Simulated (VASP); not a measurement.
Input of a VASP 6.6.1 run:

The input INCAR:

```
ALGO     = Normal         # electronic algorithm
EDIFF    = 1E-8           # SCF threshold, eV
ENCUT    = 400            # plane-wave cutoff, eV
GGA      = CA             # functional
GGA_COMPAT= False        
ISIF     = 2              # what is computed and relaxed
ISMEAR   = -1             # smearing method
LASPH    = True           # aspherical terms in the spheres
LCHARG   = False          # write CHGCAR
LEFG     = True         
LREAL    = False          # projectors in reciprocal space
LWAVE    = False          # write WAVECAR
NBANDS   = 21             # bands
NELM     = 120            # most SCF steps
PREC     = Accurate       # precision mode
SIGMA    = 0.05           # smearing width, eV
```

Contents of KPOINTS:

```
k-points
0
Gamma
  14 14 8
```

POSCAR

```
Ru
1.0
    2.7058000000      0.0000000000      0.0000000000
   -1.3529000000      2.3432915376      0.0000000000
    0.0000000000      0.0000000000      4.2819000000
Ru
2
Direct
    0.3333333333      0.6666666667      0.2500000000
    0.6666666667      0.3333333333      0.7500000000
```

Potentials or basis: VASP PAW LDA potentials, release 64 (Ru_pv).

Run with:

```console
$ cat potpaw_LDA.64/Ru_pv/POTCAR > POTCAR
$ mpirun -np 1 vasp_std > vasp.out
```

Q: Estimate the band gap on the k mesh.

A: Zero (bands 14 and 15 overlap by 3.15 eV).

Q: Estimate the pressure.

A: -12.3 GPa.

Stress tensor (GPa, compression positive):
```
-11.52   0.00   0.00
  0.00 -11.52   0.00
  0.00   0.00 -13.74
```

Caveat: the cell stands under tension; without QUAD_EFG the Cq values of the log hold for a quadrupole moment of 1 mb, not for the nuclei.

Time and hardware: the VASP run behind this (2 atoms in its input) took 40 s of wall time on one MPI rank of Intel Xeon 8481C. The host was shared, so the time is rough.
